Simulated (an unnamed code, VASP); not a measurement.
**One calculation of InSe, two programs**

```xyz
8
Lattice="4.0500 0.0000 0.0000 -2.0250 3.5074 0.0000 0.0000 0.0000 16.9300" Properties=species:S:1:pos:R:3 pbc="T T T"
In    0.0000    2.3383    2.6580
In    2.0250    1.1691   11.1230
In    0.0000    2.3383    5.8070
In    2.0250    1.1691   14.2720
Se    0.0000    2.3383   10.1919
Se    2.0250    1.1691    1.7269
Se    0.0000    2.3383   15.2031
Se    2.0250    1.1691    6.7381
```

Alike in both runs: task single point; functional PBE; dispersion D3(BJ); k mesh 6 × 6 × 1; occupations gaussian, width 0.1 eV; no spin polarisation.

|  | VASP | unnamed code |
| --- | --- | --- |
| version | VASP 6.6.1 | unnamed code |
| potentials or method | VASP PAW PBE potentials, release 64 (In_d, Se) | scalar-relativistic, plane waves, PAW |
| plane-wave cutoff (eV) | 520 | 600 |
| valence electrons in the cell | 76 | 116 |

|  | VASP | unnamed code | unnamed code less VASP |
| --- | --- | --- | --- |
| gap on the k mesh at the Fermi level (eV) | none | none | - |
| pressure (GPa) | 6.0 | 5.9 | -0.08 |
| traceless stress, the component that is largest in VASP (GPa) | -5.96 | -5.93 | +0.029 |
| rms of the force components (eV/Å) | 1.433 | 1.425 | -0.0089 |

Atom by atom the forces differ by 0.009 eV/Å (rms over components). A gap of «none» marks a metal or a gap that the smearing closes. VASP's potentials hold 76 valence electrons a cell and the unnamed code's 116, so a difference there can come from the potentials and not from the codes.

The k mesh is coarse, so the values compare programs but aren't converged.

Cost of the runs:

|  | VASP | unnamed code |
| --- | --- | --- |
| wall time | not given | 2.5 s |
| run on | 1 core | 4 threads |
| processor | Intel Xeon 8259CL | Intel Xeon Platinum 8488C (Sapphire Rapids) |
| launch command | `mpirun -np 1 vasp_std > vasp.out` | `dft run input.yaml --threads 4 --pin off --max-ram 10240MiB --backend cpu --events-out ev --progress --plain --runs-dir out` |

Each time is that of a single run on a shared host, so it is rough. A time includes anything else that the run computed. The unnamed code was a development build. These times show the scale of the cost.
